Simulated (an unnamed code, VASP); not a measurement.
**One calculation of GaN, two programs**

File INCAR:

```
PREC = Accurate
ENCUT = 520
EDIFF = 1E-6
ISMEAR = 0
SIGMA = 0.05
LREAL = F
LASPH = T
NELM = 80
ALGO = Normal
ISIF = 2
LWAVE = F
LCHARG = T
GGA = PE
LELF = T
LVHAR = T
NBANDS = 16
```

Contents of KPOINTS:

```
Automatic mesh
0
Gamma
  10 10 10
```

Contents of POSCAR:

```
GaN
1.0
    0.0000000000      2.2742384928      2.2742384928
    2.2742384928      0.0000000000      2.2742384928
    2.2742384928      2.2742384928      0.0000000000
Ga N
1 1
Direct
    0.0000000000      0.0000000000      0.0000000000
    0.7994671075      0.7994671075      0.5606187839
```

Input for the unnamed code:

```yaml
crystal:
  lattice:
    - [0.0, 2.2742384928, 2.2742384928]
    - [2.2742384928, 0.0, 2.2742384928]
    - [2.2742384928, 2.2742384928, 0.0]
  atoms:
    - { symbol: Ga, position: [0.0, 0.0, 0.0] }
    - { symbol: "N", position: [0.7994671075, 0.7994671075, 0.5606187839] }
basis:
  ecutwfc: 420
kpoints:
  mp_grid: { grid: [10, 10, 10] }
hamiltonian:
  xc: pbe
scf:
  occupations: { method: gaussian, width: 0.05 }
output:
  forces: true
  stress: true
  eigenvalues: true
```

Alike in both runs: task single point; functional PBE; k mesh 10 × 10 × 10; occupations gaussian, width 0.05 eV; no spin polarisation.

|  | VASP | unnamed code |
| --- | --- | --- |
| version | VASP 6.6.1 | unnamed code |
| potentials or method | VASP PAW PBE potentials, release 64 (Ga_d, N), cutoff 520 eV | scalar-relativistic, plane waves, PAW |
| valence electrons in the cell | 18 | 18 |

```tsv
	VASP	unnamed code	unnamed code less VASP
gap on the k mesh at the Fermi level (eV)	1.26	1.27	+0.011
least direct gap on the mesh (eV)	1.26	1.27	+0.011
rms of the force components (eV/Å)	11.505	11.745	+0.2398
```

Atom by atom the forces differ by 0.240 eV/Å (rms over components).

Run times:

- unnamed code: 4 s of wall time on 2 threads of an Arm Neoverse V2, started by `dft run input.yaml --threads 2 --pin off --max-ram 5120MiB --backend cpu --events-out ev --progress --plain --runs-dir out`.

Each time is that of a single run on a host shared with other jobs, which can slow it. A run may also have computed things that aren't shown. The unnamed code was a development build.
